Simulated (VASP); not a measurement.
# TiAlN (an interface model) in VASP: single point with PBE+D3(BJ)

Aim: the single point of TiAlN (an interface model) with PBE+D3(BJ).

All numbers are computed with VASP 6.6.1; they aren't measurements. Logs are shortened: lines on timing, memory, paths and dates and some standing lists are left out, and cuts for length are marked.

### 1 The cell of the first run

The cell holds layers of an interface, 12 atoms: a = 3.003 Å, b = 3.003 Å, c = 26.004 Å, α = 90.00°, β = 90.00°, γ = 90.00°.

### 2 Single point, PBE+D3(BJ)

INCAR

```
PREC     = Accurate       # precision mode
ENCUT    = 520            # plane-wave cutoff, eV
EDIFF    = 1E-6           # SCF threshold, eV
ISMEAR   = 1              # smearing method
SIGMA    = 0.1            # smearing width, eV
LREAL    = False          # projectors in reciprocal space
LASPH    = True           # aspherical terms in the spheres
NELM     = 120            # most SCF steps
ALGO     = Normal         # electronic algorithm
ISIF     = 2              # what is computed and relaxed
LWAVE    = False          # write WAVECAR
LCHARG   = False          # write CHGCAR
LDIPOL   = True         
IDIPOL   = 3            
DIPOL    = 0.5 0.5 0.456
GGA      = PE             # functional
IVDW     = 12             # dispersion correction
NBANDS   = 52             # bands
GGA_COMPAT= False        
NELMDL   = -8
```

KPOINTS

```
regular mesh
0
Gamma
  12 12 1
```

POSCAR

```
TiAlN
1.0
    3.0028735209      0.0000000000      0.0000000000
    0.0000000000      3.0028735209      0.0000000000
    0.0000000000      0.0000000000     26.0044829957
Ti N Al
4 4 4
Direct
    0.0000000000      0.0000000000      0.2307294477
    0.5000000000      0.5000000000      0.3110454403
    0.0000000000      0.0000000000      0.3922969658
    0.5000000000      0.5000000000      0.4707496625
    0.5000000000      0.5000000000      0.2307294477
    0.0000000000      0.0000000000      0.3090273992
    0.5000000000      0.5000000000      0.3922735808
    0.0000000000      0.0000000000      0.4747377979
    0.0000000000      0.0000000000      0.5522015824
    0.5000000000      0.5000000000      0.6262077684
    0.0000000000      0.0000000000      0.7005915882
    0.5000000000      0.5000000000      0.7760673018
```

Potentials or basis: VASP PAW PBE potentials, release 64 (Ti_sv, N, Al).

Started as:

```sh
$ cat potpaw_PBE.64/Ti_sv/POTCAR potpaw_PBE.64/N/POTCAR potpaw_PBE.64/Al/POTCAR > POTCAR
$ mpirun -np 1 vasp_std > vasp.out
```

OUTCAR:

```text
PREC = Accurate
   ENCUT = 520
   EDIFF = 1E-6
   ISMEAR = 1
   LREAL = False
   LASPH = True
   NELM = 120
   ISIF = 2
   GGA = PE
   IVDW = 12
   NELMDL = -8
 IVDW          = 12

 ion  position               nearest neighbor table
   1  0.000  0.000  0.231-   6 2.04   5 2.12   5 2.12   5 2.12   5 2.12
   2  0.500  0.500  0.311-   5 2.09   7 2.11   6 2.12   6 2.12   6 2.12   6 2.12
   3  0.000  0.000  0.392-   7 2.12   7 2.12   7 2.12   7 2.12   8 2.14   6 2.17
   4  0.500  0.500  0.471-   7 2.04   8 2.13   8 2.13   8 2.13   8 2.13   9 3.00   9 3.00   9 3.00
                             9 3.00
   5  0.500  0.500  0.231-   2 2.09   1 2.12   1 2.12   1 2.12   1 2.12
   6  0.000  0.000  0.309-   1 2.04   2 2.12   2 2.12   2 2.12   2 2.12   3 2.17
   7  0.500  0.500  0.392-   4 2.04   2 2.11   3 2.12   3 2.12   3 2.12   3 2.12
   8  0.000  0.000  0.475-   9 2.01   4 2.13   4 2.13   4 2.13   4 2.13   3 2.14
   9  0.000  0.000  0.552-   8 2.01  10 2.87  10 2.87  10 2.87  10 2.87   4 3.00   4 3.00   4 3.00
                             4 3.00
  10  0.500  0.500  0.626-   9 2.87   9 2.87   9 2.87   9 2.87  11 2.87  11 2.87  11 2.87  11 2.87

  11  0.000  0.000  0.701-  10 2.87  10 2.87  10 2.87  10 2.87  12 2.89  12 2.89  12 2.89  12 2.89

  12  0.500  0.500  0.776-  11 2.89  11 2.89  11 2.89  11 2.89

  LATTYP: Found a simple tetragonal cell.
 ALAT       =     3.0028735209
 C/A-ratio  =     8.6598662297

  Lattice vectors:

 A1 = (   3.0028735209,   0.0000000000,   0.0000000000)
 A2 = (   0.0000000000,   3.0028735209,   0.0000000000)
 A3 = (   0.0000000000,   0.0000000000,  26.0044829957)

Analysis of symmetry for initial positions (statically):
=====================================================================
 Subroutine PRICEL returns:
 Original cell was already a primitive cell.

 Routine SETGRP: Setting up the symmetry group for a
 simple tetragonal supercell.

 Subroutine GETGRP returns: Found  8 space group operations
 (whereof  8 operations were pure point group operations)
 out of a pool of 16 trial point group operations.

The static configuration has the point symmetry C_4v.

Analysis of symmetry for dynamics (positions and initial velocities):
=====================================================================
 Subroutine PRICEL returns:
 Original cell was already a primitive cell.

 Routine SETGRP: Setting up the symmetry group for a
 simple tetragonal supercell.

 Subroutine GETGRP returns: Found  8 space group operations
 (whereof  8 operations were pure point group operations)
 out of a pool of 16 trial point group operations.

The dynamic configuration has the point symmetry C_4v.

 Subroutine INISYM returns: Found  8 space group operations
 (whereof  8 operations are pure point group operations),
 and found     1 'primitive' translations

----------------------------------------------------------------------------------------

                                     Primitive cell

  volume of cell :     234.4889

  direct lattice vectors                    reciprocal lattice vectors
     3.002873521  0.000000000  0.000000000     0.333014359  0.000000000  0.000000000
     0.000000000  3.002873521  0.000000000     0.000000000  0.333014359  0.000000000
     0.000000000  0.000000000 26.004482996     0.000000000  0.000000000  0.038454908

  length of vectors
     3.002873521  3.002873521 26.004482996     0.333014359  0.333014359  0.038454908

  position of ions in fractional coordinates (direct lattice)
     0.000000000  0.000000000  0.230729448
     0.500000000  0.500000000  0.311045440
     0.000000000  0.000000000  0.392296966
     0.500000000  0.500000000  0.470749662
     0.500000000  0.500000000  0.230729448
     0.000000000  0.000000000  0.309027399
     0.500000000  0.500000000  0.392273581
     0.000000000  0.000000000  0.474737798
     0.000000000  0.000000000  0.552201582
     0.500000000  0.500000000  0.626207768
     0.000000000  0.000000000  0.700591588
     0.500000000  0.500000000  0.776067302

  ion indices of the primitive-cell ions
   primitive index   ion index
                 1           1
                 2           2
                 3           3
                 4           4
                 5           5
                 6           6
                 7           7
                 8           8
                 9           9
                10          10
                11          11
                12          12

----------------------------------------------------------------------------------------

 KPOINTS: regular mesh

Automatic generation of k-mesh.
 Grid dimensions read from file:
 generate k-points for:   12   12    1

 Generating k-lattice:

  Cartesian coordinates                     Fractional coordinates (reciprocal lattice)
     0.027751197  0.000000000  0.000000000     0.083333333  0.000000000  0.000000000
     0.000000000  0.027751197  0.000000000     0.000000000  0.083333333  0.000000000
     0.000000000  0.000000000  0.038454908     0.000000000  0.000000000  1.000000000

  Length of vectors
     0.027751197  0.027751197  0.038454908

  Shift w.r.t. Gamma in fractional coordinates (k-lattice)
     0.000000000  0.000000000  0.000000000

 Subroutine IBZKPT returns following result:
 ===========================================

 Found     28 irreducible k-points:

 Following reciprocal coordinates:
            Coordinates               Weight
  0.000000  0.000000  0.000000      1.000000
  0.083333  0.000000  0.000000      4.000000
  0.166667  0.000000  0.000000      4.000000
  0.250000  0.000000  0.000000      4.000000
  0.333333  0.000000  0.000000      4.000000
  0.416667  0.000000  0.000000      4.000000
[... 16 lines left out ...]
  0.333333  0.333333  0.000000      4.000000
  0.416667  0.333333  0.000000      8.000000
 [... further k-points ...]
   k-points           NKPTS =     28   k-points in BZ     NKDIM =     28   number of bands    NBANDS=     52
   number of dos      NEDOS =    301   number of ions     NIONS =     12
   total plane-waves  NPLWV = 112896
   dimension x,y,z NGX =    24 NGY =   24 NGZ =  196
   dimension x,y,z NGXF=    48 NGYF=   48 NGZF=  392
   ions per type =               4   4   4
   NGX,Y,Z   is equivalent  to a cutoff of  13.29, 13.29, 12.53 a.u.
   NGXF,Y,Z  is equivalent  to a cutoff of  26.57, 26.57, 25.06 a.u.
 SYSTEM =  unknown system
   PREC   = accura    normal or accurate (medium, high low for compatibility)
   ISTART =      0    job   : 0-new  1-cont  2-samecut
   ICHARG =      2    charge: 1-file 2-atom 10-const
   ISPIN  =      1    spin polarized calculation?
   LNONCOLLINEAR =      F non collinear calculations
   LSORBIT =      F    spin-orbit coupling
   LASPH  =      T    aspherical Exc in radial PAW
   ENCUT  =  520.0 eV  38.22 Ry    6.18 a.u.   5.58  5.58 48.35*2*pi/ulx,y,z
   NELM   =    120;   NELMIN=  2; NELMDL= -8     # of ELM steps
   EDIFF  = 0.1E-05   stopping-criterion for ELM
   LREAL  =      F    real-space projection
[... 7 lines left out ...]
   TEBEG  =    0.0;   TEEND  =   0.0 temperature during run
   PSTRESS=    0.0 pullay stress
   NELECT =      80.0000    total number of electrons
   NUPDOWN=      -1.0000    fix difference up-down
   EMIN   =  10.00;   EMAX   =-10.00  energy-range for DOS
   EFERMI =   0.00;   METHOD = LEGACY
   ISMEAR =     1;   SIGMA  =   0.10  broadening in eV -4-tet -1-fermi 0-gaus
   EFERMI_NEDOS =   21; number of points for ismear=-14 and -15
   IALGO  =     38    algorithm
   IMIX   =      4    mixing-type and parameters
     AMIX     =   0.40;   BMIX     =  1.00
     AMIX_MAG =   1.60;   BMIX_MAG =  1.00
  volume/ion in A,a.u.               =      19.54       131.87
  Fermi-wavevector in a.u.,A,eV,Ry     =   1.143925  2.161704 17.804087  1.308563
  Thomas-Fermi vector in A             =   2.280618
   LORBIT       =      0    0 simple, 1 ext, 2 COOP (PROOUT), +10 PAW based schemes
   GGA     = PE    functional components
   LHFCALC =     F    Hartree Fock is set to
   AEXX    =    0.0000 exact exchange contribution
   IVDW    =    12    specifies the selected vdW correction
   LEPSILON=     F    determine dielectric tensor
   LRPA    =     F    only Hartree local field effects (RPA)
 non-spin polarized calculation
 Methfessel and Paxton  Order N= 1 SIGMA  =   0.10
  energy-cutoff  :      520.00
  volume of cell :      234.49
 maximum number of plane-waves:      6358
 NGX is ok and might be reduce to    24
   NGX = 11   NGY = 11   NGZ = 97

 dipolmoment           0.000000      0.000000     -1.711463 electrons x Angstroem

 number of electron      79.9999998 magnetization

 dipolmoment           0.000000      0.000000      0.095697 electrons x Angstroem

 Free energy of the ion-electron system (eV)
  ---------------------------------------------------
  ext. energy  EPLUGINS =         0.00000000
  ---------------------------------------------------
  free energy    TOTEN  =       -91.48350744 eV

  energy without entropy =      -91.48194972  energy(sigma->0) =      -91.48298820

 E-fermi :   4.7659     XC(G=0):  -7.9634

 val. band max:        4.7590798200   @ k =   0.1667   0.0000   0.0000
 cond. band min:       4.7661433144   @ k =   0.3333   0.3333   0.0000
 fundamental gap:      0.0070634944
 Fermi energy:         4.7659479972

 k-point     1 :       0.0000    0.0000    0.0000
  band No.  band energies     occupation
      1     -53.1242      2.00000
      2     -52.9676      2.00000
      3     -52.8972      2.00000
      4     -52.8222      2.00000
      5     -29.6060      2.00000
      6     -29.3639      2.00000
[... 44 lines left out ...]
     51       6.5261     -0.00000
     52       6.8347      0.00000
[... 1263 lines left out ...]
     51       6.9783      0.00000
     52       7.1085      0.00000

 [... further k-points ...]

------------------------ aborting loop because EDIFF is reached ----------------------------------------

 vacuum level on the upper side and lower side of the slab       (xc-potential included)         0.118        -1.585

 Edisp (eV)   -4.26014

 E8    (eV) :    -1.8598

  FORCE on cell =-STRESS in cart. coord.  units (eV):
  Direction    XX          YY          ZZ          XY          YZ          ZX
  --------------------------------------------------------------------------------------
  -------------------------------------------------------------------------------------
  Total      -9.08640    -9.08640    -3.47197     0.00000     0.00000    -0.00000
  in kB     -62.08405   -62.08405   -23.72270     0.00000     0.00000    -0.00000
  external pressure =      -49.30 kB  Pullay stress =        0.00 kB

 VOLUME and BASIS-vectors are now :
 -----------------------------------------------------------------------------
  energy-cutoff  :      520.00
  volume of cell :      234.49
      direct lattice vectors                 reciprocal lattice vectors
     3.002873521  0.000000000  0.000000000     0.333014359  0.000000000  0.000000000
     0.000000000  3.002873521  0.000000000     0.000000000  0.333014359  0.000000000
     0.000000000  0.000000000 26.004482996     0.000000000  0.000000000  0.038454908

 POSITION                                       TOTAL-FORCE (eV/Angst)
 -----------------------------------------------------------------------------------
      0.00000      0.00000      6.00000         0.000000      0.000000      1.611074
      1.50144      1.50144      8.08858         0.000000      0.000000      0.101049
      0.00000      0.00000     10.20148        -0.000000      0.000000     -0.009555
      1.50144      1.50144     12.24160         0.000000     -0.000000     -0.053207
      1.50144      1.50144      6.00000         0.000000      0.000000     -1.390028
      0.00000      0.00000      8.03610         0.000000      0.000000      0.027146
      1.50144      1.50144     10.20087         0.000000      0.000000     -0.009161
      0.00000      0.00000     12.34531        -0.000000      0.000000      0.006813
      0.00000      0.00000     14.35972         0.000000      0.000000     -0.077986
      1.50144      1.50144     16.28421         0.000000     -0.000000     -0.056100
      0.00000      0.00000     18.21852         0.000000      0.000000     -0.067668
      1.50144      1.50144     20.18123         0.000000     -0.000000     -0.082377
 -----------------------------------------------------------------------------------
    total drift:                                0.000000     -0.000000     -0.000505

  FREE ENERGIE OF THE ION-ELECTRON SYSTEM (eV)
  ---------------------------------------------------
  free  energy   TOTEN  =       -95.7436483337 eV

  energy  without entropy=      -95.7420906120  energy(sigma->0) =      -95.74312909

 vacuum level on the upper side and lower side of the slab         8.352         6.614
```

Run time: 17 min. Hardware: 1 thread of AMD EPYC 9755, shared host; peak memory 0.44 GiB.

Results:

* Free energy: -95.7436 eV
* Largest force: 1.611 eV/Å
* Band gap on the k mesh: zero (bands 40 and 41 overlap by 1.34 eV)
* Dispersion energy per atom: -0.355 eV

Forces on the atoms (eV/Å):
```
Ti   0.000  0.000  1.611
Ti   0.000  0.000  0.101
Ti   0.000  0.000 -0.010
Ti   0.000  0.000 -0.053
N    0.000  0.000 -1.390
N    0.000  0.000  0.027
N    0.000  0.000 -0.009
N    0.000  0.000  0.007
Al   0.000  0.000 -0.078
Al   0.000  0.000 -0.056
Al   0.000  0.000 -0.068
Al   0.000  0.000 -0.082
```

Levels at points of the mesh, in eV from the Fermi level:
```
           k point  band 36  band 37  band 38  band 39  band 40  band 41  band 42  band 43  band 44  band 45
(0.00, 0.00, 0.00)    -2.26    -2.13    -2.13    -1.40    -0.74    -0.39    -0.12    -0.12     0.55     0.72
(0.50, 0.00, 0.00)    -4.35    -2.78    -1.97    -0.26     0.83     1.10     1.15     1.22     1.47     1.55
(0.50, 0.50, 0.00)    -2.35    -1.74    -1.60    -1.26    -1.26    -0.51    -0.38    -0.38     0.04     0.85
```
